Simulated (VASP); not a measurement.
# MnSi3 (P6/mmm) in VASP: further runs

Runs on MnSi3. Level: PBE. Tasks: single point.

All numbers are computed with VASP 6.6.1; they aren't measurements. Logs are shortened: lines on timing, memory, paths and dates and some standing lists are left out, and cuts for length are marked.

## 1. The cell of the first run

It takes space group P6/mmm (No. 191, hexagonal). The conventional cell has a = 5.151 Å, b = 5.151 Å, c = 2.542 Å, α = 90.00°, β = 90.00°, γ = 120.00°. Mn (site symmetry 6/mmm) has 2 Mn at 2.54 Å and 6 Si at 2.58 Å within 3.4 Å. Within 3.4 Å of Si (site symmetry mmm) lie 6 Si at 2.54 to 2.58 Å and 2 Mn at 2.58 Å.

The cell was generated, and may not be a known phase.

## 2. Single point, PBE, collinear spin, ferromagnetic start

The input, INCAR:

```
SYSTEM = MnSi3
PREC = Accurate
ENCUT = 500
EDIFF = 1E-6
ISMEAR = 0
SIGMA = 0.2
LREAL = .FALSE.
LASPH = .TRUE.
NELM = 200
ALGO = Normal
ISIF = 2
LWAVE = .FALSE.
LCHARG = .FALSE.
ISPIN = 2
MAGMOM = 4 0 0 0
LORBIT = 11
LMAXMIX = 4
GGA = PE
NBANDS = 24
GGA_COMPAT = .FALSE.
```

The input, KPOINTS:

```
Automatic mesh
0
G
  5 5 5
  0 0 0
```

The input, POSCAR:

```
MnSi3
1.0
    5.1507007853     -0.0000000033      0.0000000000
   -2.5753503898      4.4606377290      0.0000000000
    0.0000000000      0.0000000000      2.5422316367
Mn Si
1 3
Direct
    0.0000000000      0.0000000000      0.0000000000
    0.5000013757      0.4999986243      0.0000000000
    0.5000013757      0.0000027514      0.0000000000
    0.9999972486      0.4999986243      0.0000000000
```

Potentials or basis: VASP PAW PBE potentials, release 64 (Mn_pv, Si).

Run with:

```
$ cat potpaw_PBE.64/Mn_pv/POTCAR potpaw_PBE.64/Si/POTCAR > POTCAR
$ mpirun -np 1 vasp_std > vasp.out
```

OUTCAR:

```text
SYSTEM = MnSi3
   PREC = Accurate
   ENCUT = 500
   EDIFF = 1E-6
   ISMEAR = 0
   LREAL = .FALSE.
   LASPH = .TRUE.
   NELM = 200
   ISIF = 2
   ISPIN = 2
   LORBIT = 11
   GGA = PE

 ion  position               nearest neighbor table
   1  0.000  0.000  0.000-   2 2.58   2 2.58   4 2.58   4 2.58   3 2.58   3 2.58
   2  0.500  0.500  0.000-   3 2.58   4 2.58   1 2.58   1 2.58   3 2.58   4 2.58
   3  0.500  0.000  0.000-   4 2.58   2 2.58   1 2.58   1 2.58   4 2.58   2 2.58
   4  1.000  0.500  0.000-   3 2.58   2 2.58   1 2.58   1 2.58   3 2.58   2 2.58

  LATTYP: Found a hexagonal cell.
 ALAT       =     5.1507007853
 C/A-ratio  =     0.4935700486

  Lattice vectors:

 A1 = (   5.1507007853,  -0.0000000033,   0.0000000000)
 A2 = (  -2.5753503898,   4.4606377290,   0.0000000000)
 A3 = (   0.0000000000,   0.0000000000,   2.5422316367)

Analysis of symmetry for initial positions (statically):
=====================================================================
 Subroutine PRICEL returns:
 Original cell was already a primitive cell.

 Routine SETGRP: Setting up the symmetry group for a
 hexagonal supercell.

 Subroutine GETGRP returns: Found 24 space group operations
 (whereof 24 operations were pure point group operations)
 out of a pool of 24 trial point group operations.

The static configuration has the point symmetry D_6h.

Analysis of symmetry for dynamics (positions and initial velocities):
=====================================================================
 Subroutine PRICEL returns:
 Original cell was already a primitive cell.

 Routine SETGRP: Setting up the symmetry group for a
 hexagonal supercell.

 Subroutine GETGRP returns: Found 24 space group operations
 (whereof 24 operations were pure point group operations)
 out of a pool of 24 trial point group operations.

The dynamic configuration has the point symmetry D_6h.

Analysis of structural, dynamic, and magnetic symmetry:
=====================================================================
 Subroutine PRICEL returns:
 Original cell was already a primitive cell.

 Routine SETGRP: Setting up the symmetry group for a
 hexagonal supercell.

 Subroutine GETGRP returns: Found 24 space group operations
 (whereof 24 operations were pure point group operations)
 out of a pool of 24 trial point group operations.

The overall configuration has the point symmetry D_6h.

 Subroutine INISYM returns: Found 24 space group operations
 (whereof 24 operations are pure point group operations),
 and found     1 'primitive' translations

----------------------------------------------------------------------------------------

                                     Primitive cell

  volume of cell :      58.4088

  direct lattice vectors                    reciprocal lattice vectors
     5.150700785 -0.000000003  0.000000000     0.194148339  0.112091595  0.000000000
    -2.575350390  4.460637729  0.000000000     0.000000000  0.224183191  0.000000000
     0.000000000  0.000000000  2.542231637     0.000000000  0.000000000  0.393355187

  length of vectors
     5.150700785  5.150700785  2.542231637     0.224183191  0.224183191  0.393355187

  position of ions in fractional coordinates (direct lattice)
     0.000000000  0.000000000  0.000000000
     0.500001376  0.499998624  0.000000000
     0.500001376  0.000002751  0.000000000
     0.999997249  0.499998624  0.000000000

  ion indices of the primitive-cell ions
   primitive index   ion index
                 1           1
                 2           2
                 3           3
                 4           4

----------------------------------------------------------------------------------------

 KPOINTS: Automatic mesh

Automatic generation of k-mesh.
 Grid dimensions read from file:
 generate k-points for:    5    5    5

 Generating k-lattice:

  Cartesian coordinates                     Fractional coordinates (reciprocal lattice)
     0.038829668  0.022418319  0.000000000     0.200000000  0.000000000  0.000000000
     0.000000000  0.044836638  0.000000000    -0.000000000  0.200000000  0.000000000
     0.000000000  0.000000000  0.078671037     0.000000000  0.000000000  0.200000000

  Length of vectors
     0.044836638  0.044836638  0.078671037

  Shift w.r.t. Gamma in fractional coordinates (k-lattice)
     0.000000000  0.000000000  0.000000000

 Subroutine IBZKPT returns following result:
 ===========================================

 Found     15 irreducible k-points:

 Following reciprocal coordinates:
            Coordinates               Weight
  0.000000  0.000000  0.000000      1.000000
  0.200000 -0.000000  0.000000      6.000000
  0.400000 -0.000000  0.000000      6.000000
  0.200000  0.200000  0.000000      6.000000
  0.400000  0.200000  0.000000      6.000000
  0.000000  0.000000  0.200000      2.000000
  0.200000 -0.000000  0.200000     12.000000
  0.400000 -0.000000  0.200000     12.000000
  0.200000  0.200000  0.200000     12.000000
  0.400000  0.200000  0.200000     12.000000
  0.000000  0.000000  0.400000      2.000000
  0.200000 -0.000000  0.400000     12.000000
  0.400000 -0.000000  0.400000     12.000000
  0.200000  0.200000  0.400000     12.000000
  0.400000  0.200000  0.400000     12.000000
   k-points           NKPTS =     15   k-points in BZ     NKDIM =     15   number of bands    NBANDS=     24
   number of dos      NEDOS =    301   number of ions     NIONS =      4
   total plane-waves  NPLWV =  32000
   dimension x,y,z NGX =    40 NGY =   40 NGZ =   20
   dimension x,y,z NGXF=    80 NGYF=   80 NGZF=   40
   ions per type =               1   3
   NGX,Y,Z   is equivalent  to a cutoff of  12.91, 12.91, 13.08 a.u.
   NGXF,Y,Z  is equivalent  to a cutoff of  25.82, 25.82, 26.16 a.u.
 SYSTEM =  MnSi3
   PREC   = accura    normal or accurate (medium, high low for compatibility)
   ISTART =      0    job   : 0-new  1-cont  2-samecut
   ICHARG =      2    charge: 1-file 2-atom 10-const
   ISPIN  =      2    spin polarized calculation?
   LNONCOLLINEAR =      F non collinear calculations
   LSORBIT =      F    spin-orbit coupling
   LASPH  =      T    aspherical Exc in radial PAW
   ENCUT  =  500.0 eV  36.75 Ry    6.06 a.u.   9.39  9.39  4.64*2*pi/ulx,y,z
   NELM   =    200;   NELMIN=  2; NELMDL= -5     # of ELM steps
   EDIFF  = 0.1E-05   stopping-criterion for ELM
   LREAL  =      F    real-space projection
   EDIFFG = 0.1E-04   stopping-criterion for IOM
   NSW    =      0    number of steps for IOM
   IBRION =     -1    ionic relax: 0-MD 1-quasi-New 2-CG
   NFREE  =      0    steps in history (QN), initial steepest desc. (CG)
   ISIF   =      2    stress and relaxation
   ISYM   =      2    0-nonsym 1-usesym 2-fastsym
   POTIM  = 0.5000    time-step for ionic-motion
   TEBEG  =    0.0;   TEEND  =   0.0 temperature during run
   PSTRESS=    0.0 pullay stress
   NELECT =      25.0000    total number of electrons
   NUPDOWN=      -1.0000    fix difference up-down
   EMIN   =  10.00;   EMAX   =-10.00  energy-range for DOS
   EFERMI =   0.00;   METHOD = LEGACY
   ISMEAR =     0;   SIGMA  =   0.20  broadening in eV -4-tet -1-fermi 0-gaus
   EFERMI_NEDOS =   21; number of points for ismear=-14 and -15
   IALGO  =     38    algorithm
   IMIX   =      4    mixing-type and parameters
     AMIX     =   0.40;   BMIX     =  1.00
     AMIX_MAG =   1.60;   BMIX_MAG =  1.00
  volume/ion in A,a.u.               =      14.60        98.54
  Fermi-wavevector in a.u.,A,eV,Ry     =   1.233754  2.331458 20.710106  1.522150
  Thomas-Fermi vector in A             =   2.368472
   LORBIT       =     11    0 simple, 1 ext, 2 COOP (PROOUT), +10 PAW based schemes
   GGA     = PE    functional components
   LHFCALC =     F    Hartree Fock is set to
   AEXX    =    0.0000 exact exchange contribution
   IVDW    =     0    specifies the selected vdW correction
   LEPSILON=     F    determine dielectric tensor
   LRPA    =     F    only Hartree local field effects (RPA)
 spin polarized calculation
 Gauss-broadening in eV      SIGMA  =   0.20
  energy-cutoff  :      500.00
  volume of cell :       58.41
 maximum number of plane-waves:      1509
 NGX is ok and might be reduce to    40

 number of electron      25.0000011 magnetization       2.9959598

 Free energy of the ion-electron system (eV)
  ---------------------------------------------------
  ext. energy  EPLUGINS =         0.00000000
  ---------------------------------------------------
  free energy    TOTEN  =       -24.10434539 eV

  energy without entropy =      -24.04319156  energy(sigma->0) =      -24.07376847

 E-fermi :   9.2404     XC(G=0): -11.3291

 val. band max:        9.2258042581   @ k =   0.4000  -0.0000   0.4000
 cond. band min:       9.2574089732   @ k =   0.2000  -0.0000   0.4000
 fundamental gap:      0.0316047151
 Fermi energy:         9.2404467768

 spin component 1

 k-point     1 :       0.0000    0.0000    0.0000
  band No.  band energies     occupation
      1     -40.0765      1.00000
      2     -40.0765      1.00000
      3     -39.8274      1.00000
      4      -4.1539      1.00000
      5       1.6727      1.00000
      6       1.6727      1.00000
[... 394 lines left out ...]
     23      17.2260      0.00000
     24      18.2725      0.00000
 Fermi energy:         9.2404467768

 spin component 2

 k-point     1 :       0.0000    0.0000    0.0000
  band No.  band energies     occupation
      1     -37.1651      1.00000
      2     -37.1651      1.00000
      3     -36.9302      1.00000
      4      -4.0578      1.00000
      5       1.8470      1.00000
      6       1.8470      1.00000
[... 394 lines left out ...]
     23      17.4727      0.00000
     24      18.7019      0.00000

------------------------ aborting loop because EDIFF is reached ----------------------------------------

  FORCE on cell =-STRESS in cart. coord.  units (eV):
  Direction    XX          YY          ZZ          XY          YZ          ZX
  --------------------------------------------------------------------------------------
  -------------------------------------------------------------------------------------
  Total        0.0374461      0.0374461      0.1031666     -0.0000000     -0.0000000      0.0000000
  in kB        1.0271617      1.0271617      2.8299003     -0.0000000     -0.0000000      0.0000000
  external PRESSURE =       1.6280746 kB  Pullay stress =       0.0000000 kB

 VOLUME and BASIS-vectors are now :
 -----------------------------------------------------------------------------
  energy-cutoff  :      500.00
  volume of cell :       58.41
      direct lattice vectors                 reciprocal lattice vectors
     5.150700785 -0.000000003  0.000000000     0.194148339  0.112091595  0.000000000
    -2.575350390  4.460637729  0.000000000     0.000000000  0.224183191  0.000000000
     0.000000000  0.000000000  2.542231637     0.000000000  0.000000000  0.393355187

 POSITION                                       TOTAL-FORCE (eV/Angst)
 -----------------------------------------------------------------------------------
      0.00000      0.00000      0.00000        -0.000000      0.000000      0.000000
      1.28769      2.23031      0.00000         0.000000      0.000000      0.000000
      2.57535      0.00001      0.00000        -0.000000      0.000000      0.000000
      3.86301      2.23031      0.00000        -0.000000      0.000000      0.000000
 -----------------------------------------------------------------------------------
    total drift:                               -0.000000      0.000000      0.000000

  FREE ENERGIE OF THE ION-ELECTRON SYSTEM (eV)
  ---------------------------------------------------
  free  energy   TOTEN  =       -24.1043453857 eV

  energy  without entropy=      -24.0431915611  energy(sigma->0) =      -24.07376847

 total charge

# of ion       s       p       d       tot
------------------------------------------
    1        0.317   6.231   5.146  11.694
    2        0.787   0.826   0.000   1.613
    3        0.787   0.826   0.000   1.613
    4        0.787   0.826   0.000   1.613
--------------------------------------------------
tot          2.677   8.710   5.146  16.533

 magnetization (x)

# of ion       s       p       d       tot
------------------------------------------
    1        0.027   0.026   2.712   2.765
    2       -0.002   0.005   0.000   0.003
    3       -0.002   0.005   0.000   0.003
    4       -0.002   0.005   0.000   0.003
--------------------------------------------------
tot          0.019   0.042   2.712   2.774
```

Run time: 40 s. Hardware: 1 thread of Intel Xeon 8481C, shared host; peak memory 0.21 GiB.

What came out:

* Free energy: -24.1043 eV
* Pressure: 0.2 GPa
* Band gap on the k mesh: zero (filled and empty bands overlap)
* Net moment: 3.00 μB per cell
* Site moments: Mn +2.77; Si +0.00 μB
* Valence electrons inside the program's atomic spheres: Mn 11.69; Si 1.61

Caveat: the k points lie up to 0.49 Å⁻¹ apart, too coarse for converged energies and pressures of a metal.

## 3. Single point, PBE, collinear spin, ferromagnetic start

This run uses another cell than the first one, of 14.72 Å³/atom.

The input, INCAR:

```
SYSTEM = MnSi3
PREC = Accurate ; ENCUT = 500
EDIFF = 1E-6 ; ISMEAR = 0
SIGMA = 0.2 ; LREAL = .FALSE.
LASPH = .TRUE. ; NELM = 200
ALGO = Normal ; ISIF = 2
LWAVE = .FALSE. ; LCHARG = .TRUE.
ISPIN = 2 ; MAGMOM = 4 0 0 0
LORBIT = 11 ; LMAXMIX = 4
GGA = PE ; LELF = .TRUE.
LVHAR = .TRUE. ; NBANDS = 24
GGA_COMPAT = .FALSE.
```

The input, KPOINTS:

```
Automatic mesh
0
G
  6 6 4
  0 0 0
```

The input, POSCAR:

```
MnSi3
1.0
    4.7811590810      0.0000000000      0.0000000000
   -2.3905795405      4.1406052237      0.0000000000
    0.0000000000      0.0000000000      2.9732472057
Mn Si
1 3
Direct
    0.0000000000      0.0000000000      0.0000000000
    0.5000000000      0.0000000000      0.0000000000
    0.0000000000      0.5000000000      0.0000000000
    0.5000000000      0.5000000000      0.0000000000
```

Potentials or basis: VASP PAW PBE potentials, release 64 (Mn_pv, Si).

Run with:

```
$ cat potpaw_PBE.64/Mn_pv/POTCAR potpaw_PBE.64/Si/POTCAR > POTCAR
$ mpirun -np 1 vasp_std > vasp.out
```

OUTCAR:

```text
SYSTEM = MnSi3
   PREC = Accurate
   ENCUT = 500
   EDIFF = 1E-6
   ISMEAR = 0
   LREAL = .FALSE.
   LASPH = .TRUE.
   NELM = 200
   ISIF = 2
   ISPIN = 2
   LORBIT = 11
   GGA = PE

 ion  position               nearest neighbor table
   1  0.000  0.000  0.000-   2 2.39   2 2.39   4 2.39   3 2.39   3 2.39   4 2.39
   2  0.500  0.000  0.000-   1 2.39   1 2.39   4 2.39   4 2.39   3 2.39   3 2.39
   3  0.000  0.500  0.000-   4 2.39   4 2.39   1 2.39   1 2.39   2 2.39   2 2.39
   4  0.500  0.500  0.000-   3 2.39   3 2.39   1 2.39   2 2.39   2 2.39   1 2.39

  LATTYP: Found a hexagonal cell.
 ALAT       =     4.7811590810
 C/A-ratio  =     0.6218674500

  Lattice vectors:

 A1 = (   4.7811590810,   0.0000000000,   0.0000000000)
 A2 = (  -2.3905795405,   4.1406052237,   0.0000000000)
 A3 = (   0.0000000000,   0.0000000000,   2.9732472057)

Analysis of symmetry for initial positions (statically):
=====================================================================
 Subroutine PRICEL returns:
[... 1333 lines left out ...]

  FORCE on cell =-STRESS in cart. coord.  units (eV):
  Direction    XX          YY          ZZ          XY          YZ          ZX
  --------------------------------------------------------------------------------------
  -------------------------------------------------------------------------------------
  Total        4.0440589      4.0440589     -2.3219440      0.0000000     -0.0000000      0.0000000
  in kB      110.0778708    110.0778708    -63.2025040      0.0000000     -0.0000000      0.0000000
  external PRESSURE =      52.3177459 kB  Pullay stress =       0.0000000 kB

 VOLUME and BASIS-vectors are now :
 -----------------------------------------------------------------------------
  energy-cutoff  :      500.00
  volume of cell :       58.86
      direct lattice vectors                 reciprocal lattice vectors
     4.781159081  0.000000000  0.000000000     0.209154304  0.120755294  0.000000000
    -2.390579541  4.140605224  0.000000000     0.000000000  0.241510587  0.000000000
     0.000000000  0.000000000  2.973247206     0.000000000  0.000000000  0.336332612

 POSITION                                       TOTAL-FORCE (eV/Angst)
 -----------------------------------------------------------------------------------
      0.00000      0.00000      0.00000        -0.000000      0.000000      0.000000
      2.39058      0.00000      0.00000        -0.000000      0.000000      0.000000
     -1.19529      2.07030      0.00000        -0.000000      0.000000      0.000000
      1.19529      2.07030      0.00000         0.000000      0.000000      0.000000
 -----------------------------------------------------------------------------------
    total drift:                               -0.000000     -0.000000     -0.000000

  FREE ENERGIE OF THE ION-ELECTRON SYSTEM (eV)
  ---------------------------------------------------
  free  energy   TOTEN  =       -23.5522500539 eV

  energy  without entropy=      -23.4839299559  energy(sigma->0) =      -23.51809000

 total charge

# of ion       s       p       d       tot
------------------------------------------
    1        0.308   6.283   5.278  11.868
    2        0.767   0.885   0.000   1.651
    3        0.767   0.885   0.000   1.651
    4        0.767   0.885   0.000   1.651
--------------------------------------------------
tot          2.609   8.936   5.278  16.823

 magnetization (x)

# of ion       s       p       d       tot
------------------------------------------
    1        0.039   0.014   2.256   2.309
    2        0.004   0.001   0.000   0.005
    3        0.004   0.001   0.000   0.005
    4        0.004   0.001   0.000   0.005
--------------------------------------------------
tot          0.050   0.016   2.256   2.322
```

OSZICAR:

```text
N       E                     dE             d eps       ncg     rms          rms(c)
DAV:   1     0.149596997420E+03    0.14960E+03   -0.12093E+04  2088   0.963E+02
DAV:   2    -0.185759427835E+02   -0.16817E+03   -0.16039E+03  2184   0.263E+02
DAV:   3    -0.251486060269E+02   -0.65727E+01   -0.64674E+01  2536   0.552E+01
DAV:   4    -0.252336009077E+02   -0.84995E-01   -0.84953E-01  2280   0.648E+00
DAV:   5    -0.252351442446E+02   -0.15433E-02   -0.15433E-02  2584   0.902E-01    0.186E+01
DAV:   6    -0.338619189687E+02   -0.86268E+01   -0.66578E+01  2320   0.598E+01    0.366E+01
DAV:   7    -0.234309858855E+02    0.10431E+02   -0.49811E+01  2336   0.572E+01    0.553E+00
DAV:   8    -0.235527793691E+02   -0.12179E+00   -0.12357E+00  2320   0.601E+00    0.227E+00
DAV:   9    -0.235365233391E+02    0.16256E-01   -0.10795E-01  2376   0.188E+00    0.152E+00
DAV:  10    -0.235455326026E+02   -0.90093E-02   -0.13176E-02  2472   0.784E-01    0.707E-01
DAV:  11    -0.235497758641E+02   -0.42433E-02   -0.53756E-03  2384   0.459E-01    0.508E-01
DAV:  12    -0.235520472001E+02   -0.22713E-02   -0.10573E-02  2432   0.626E-01    0.225E-01
DAV:  13    -0.235522512676E+02   -0.20407E-03   -0.11827E-03  2448   0.191E-01    0.126E-01
DAV:  14    -0.235522362944E+02    0.14973E-04   -0.16980E-04  2448   0.716E-02    0.520E-02
DAV:  15    -0.235522496825E+02   -0.13388E-04   -0.43446E-05  2408   0.444E-02    0.161E-02
DAV:  16    -0.235522500539E+02   -0.37133E-06   -0.36549E-06  2040   0.122E-02
   1 F= -.23552250E+02 E0= -.23518090E+02  d E =-.683201E-01  mag=     2.5459
```

stdout:

```text
POSCAR found type information on POSCAR MnSi
 POSCAR found :  2 types and       4 ions
 scaLAPACK will be used
 LDA part: xc-table for (Slater+PW92), standard interpolation
 POSCAR, INCAR and KPOINTS ok, starting setup
 FFT: planning ... GRIDC
 FFT: planning ... GRID_SOFT
 FFT: planning ... GRID
 WAVECAR not read
 entering main loop
```

It took 56 s on 1 thread of Intel Xeon 8481C, shared host; peak memory 0.21 GiB.

Results:

| Quantity | Value |
| --- | --- |
| Free energy | -23.5523 eV |
| Pressure | 5.2 GPa |
| Net moment | 2.55 μB per cell |
| Site moments | Mn +2.31; Si +0.01 μB |
| Valence electrons inside the program's atomic spheres | Mn 11.87; Si 1.65 |

Caveat: the k points lie up to 0.53 Å⁻¹ apart.

The gap in the log of VASP goes by the Fermi energy; the results here count the filled bands.